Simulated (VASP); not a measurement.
Crystal: SnH.

```
Sn H
1.0
     2.87261    0.00000    0.00000
     0.00000    2.87261    0.00000
     0.00000    0.00000    3.51435
Sn H
1 1
Cartesian
  0.0000 0.0000 0.0000
  1.4363 1.4363 1.7572
```

The cell was generated, and may not be a known phase.

| Property | Result |
| --- | --- |
| Program | VASP 6.6.1 |
| Task | relaxation of cell and atoms |
| Functional | PBE |
| Potentials or basis | VASP PAW PBE potentials, release 64 (Sn_d, H) |
| Cutoff | 500 eV |
| k mesh | 7 × 7 × 6 |
| Occupations | gaussian, width 0.2 eV |
| Spin | no spin polarisation |

At the start: pressure 6.7 GPa; volume 14.50 Å³/atom.

Question: How do energy, volume and symmetry change on relaxing?

Answer: Over 8 steps the energy falls by 127.0 meV/atom and the volume is 15.37 Å³/atom (+6.0 %); space group P4/mmm (No. 123, to 0.1 Å) before, Pm-3m (No. 221, to 0.1 Å).

Step by step:
```tsv
step	energy change (eV)	largest force (eV/Å)	pressure (GPa)	volume (Å³)
1	0.0000	0.0000	6.66	29.00
2	-0.1679	0.0000	-0.44	31.54
3	-0.1987	0.0000	-3.15	33.03
4	-0.2431	0.0000	-2.05	31.88
5	-0.2522	0.0000	-1.02	31.23
6	-0.2527	0.0000	-0.63	31.04
7	-0.2527	0.0000	-0.71	31.08
8	-0.2540	0.0000	-0.18	30.74
```

Final structure:
```
CELL_PARAMETERS angstrom
3.12661 0.00000 0.00000
0.00000 3.12661 0.00000
0.00000 0.00000 3.14476
ATOMIC_POSITIONS crystal
Sn 0.00000 0.00000 0.00000
H 0.50000 0.50000 0.50000
```

Caveat: an odd number of electrons without spin polarisation forces a metal; a magnetic or distorted state may lie lower.

Timing: the PBE cell relaxation behind this (2 atoms in its input) needed 51 s (wall time) on one MPI rank of Intel Xeon (Emerald Rapids). Command: `mpirun -np 1 vasp_std > vasp.out`. The host was shared with other jobs.
